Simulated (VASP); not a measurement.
Crystal: W.

```
CELL_PARAMETERS angstrom
-1.58000 1.58000 1.58000
1.58000 -1.58000 1.58000
1.58000 1.58000 -1.58000
ATOMIC_POSITIONS crystal
W 0.00000 0.00000 0.00000
```

Base run:

```yaml
Program: VASP 6.6.1
Functional: r2SCAN
Dispersion: D3(BJ)
Potentials_or_basis: VASP PAW PBE potentials, release 64 (W_sv)
Cutoff: 550 eV
k_mesh: 16 × 16 × 16
Occupations: gaussian, width 0.05 eV
Spin: no spin polarisation
```

Its results: band gap on the k mesh zero (bands 7 and 8 overlap by 6.66 eV); pressure 0.5 GPa.

The run is repeated on the same cell with these changes: dispersion from D3(BJ) to none; occupations from gaussian, width 0.05 eV to methfessel-paxton, width 0.001 eV. What comes out?

Band gap on the k mesh zero (bands 7 and 8 overlap by 6.66 eV); pressure 3.7 GPa.

Caveats: the PAW data sets were made with another functional, which shifts forces and pressure a little; spin-orbit coupling is left out, which moves the levels of the heavy elements; the cell stands under pressure (at least some runs).

Wall times: r2SCAN+D3(BJ) single point, 1.7 min; r2SCAN single point, 1.7 min. They ran on one MPI rank of Intel Xeon 8481C. Launch command: `mpirun -np 1 vasp_std > vasp.out`. The times give a sense of scale, and aren't a controlled comparison. The hosts were shared with other jobs, which can slow a run.
